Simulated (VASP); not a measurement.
Runs of VASP 6.6.1 on BiN. The structure is that of space group P-6m2 (No. 187), or close to it. The cells are those of the table. The cell was generated, and may not be a known phase.

```tsv
task	cell	k mesh	cutoff (eV)	gap on the mesh (eV)	pressure (GPa)	relaxed volume (Å³/atom)
relaxation of cell and atoms	relaxed from a = 2.901, b = 2.901, c = 4.998 Å, angles 90.0, 90.0, 120.0°, 2 atoms	6 × 6 × 4	600	none	0.2	17.07
single point	a = 3.489, b = 3.489, c = 3.268 Å, angles 90.0, 90.0, 120.0°, 2 atoms	18 × 18 × 16	520	none	0.0	-
single point	a = 3.494, b = 3.494, c = 3.275 Å, angles 90.0, 90.0, 120.0°, 2 atoms	6 × 6 × 6	520	none	-0.2	-
relaxation of cell and atoms	relaxed from a = 3.494, b = 3.494, c = 3.275 Å, angles 90.0, 90.0, 120.0°, 2 atoms	18 × 18 × 16	600	none	0.0	17.22
relaxation of cell and atoms	relaxed from a = 3.464, b = 3.464, c = 3.301 Å, angles 90.0, 90.0, 120.0°, 2 atoms	6 × 6 × 6	600	none	0.3	17.22
single point	a = 3.464, b = 3.464, c = 3.301 Å, angles 90.0, 90.0, 120.0°, 2 atoms	6 × 6 × 4	520	none	0.1	-
single point	a = 2.901, b = 2.901, c = 4.998 Å, angles 90.0, 90.0, 120.0°, 2 atoms	6 × 6 × 4	520	none	(a)	-
```

Alike in all rows: level PBE; potentials or basis VASP PAW PBE potentials, release 64 (Bi_d, N); no spin polarisation; smearing gaussian 0.1 eV.

Fill in the values left out.

(a) 11.1.

Caveats: some runs use coarse meshes; spin-orbit coupling is left out, which moves the levels of the heavy elements; a cell axis changed by over 15 % at a fixed basis, so the end point is rough (at least some runs).

A k mesh can miss the band edges, and the runs leave out spin-orbit coupling on Bi.

A gap of «none» marks levels without a gap at the run's occupations.

Wall-clock times with 2 atoms in the input: PBE single point (3 runs), 6.7 to 57 s each; PBE cell relaxation (3 runs), 12 s to 2.8 min each. They ran on one MPI rank of Intel Xeon 6975P-C (Granite Rapids). Launch command: `mpirun -np 1 vasp_std > vasp.out`. The times give a sense of scale, and aren't a controlled comparison. The hosts were shared, so the times are rough.
